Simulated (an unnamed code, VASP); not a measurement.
**MgMoH4 in VASP and in the unnamed code**

```
Mg H Mo
1.0
     3.17953    0.00000    0.00000
     0.00000    3.17953    0.00000
     0.00000    0.00000    4.54441
Mg H Mo
1 4 1
Direct
  0.50000 0.50000 0.50000
  0.50000 0.00000 0.22504
  0.00000 0.50000 0.77496
  0.50000 0.00000 0.77496
  0.00000 0.50000 0.22504
  0.00000 0.00000 0.00000
```

Alike in both runs: functional PBE; k mesh 12 × 12 × 8; occupations gaussian, width 0.1 eV; collinear spin.

The unnamed code relaxed the structure, and its values are those at the end. VASP's run is a single point on that final structure, the one shown.

```csv
,VASP,unnamed code
version,VASP 6.6.1,unnamed code
potentials or method,"VASP PAW PBE potentials, release 64 (Mg, H, Mo_sv)","scalar-relativistic, plane waves, PAW"
plane-wave cutoff (eV),520,420
valence electrons in the cell,20,28
```

|  | VASP | unnamed code | unnamed code less VASP |
| --- | --- | --- | --- |
| gap on the k mesh at the Fermi level (eV) | none | none | - |
| pressure (GPa) | -0.2 | 0.0 | +0.22 |
| rms of the force components (eV/Å) | 0.005 | 0.000 | -0.0048 |
| net moment per atom (μB) | 0.00 | 0.00 | 0.000 |

A gap of «none» marks a metal or a gap that the smearing closes. VASP's potentials hold 20 valence electrons a cell and the unnamed code's 28, so a difference there can come from the potentials and not from the codes. The unnamed code's warnings: seeded moment not kept.

Run times:

- unnamed code: 67 s of wall time on 1 thread of an Arm Neoverse V2, started by `dft run input.yaml --threads 1 --pin off --max-ram 2048MiB --backend cpu --events-out ev --progress --plain --runs-dir out`.

Each run was timed once on a host shared with other jobs, which can slow it. The unnamed code's time covers its whole relaxation, of 4 steps. The unnamed code was a development build. These times show the scale of the cost.
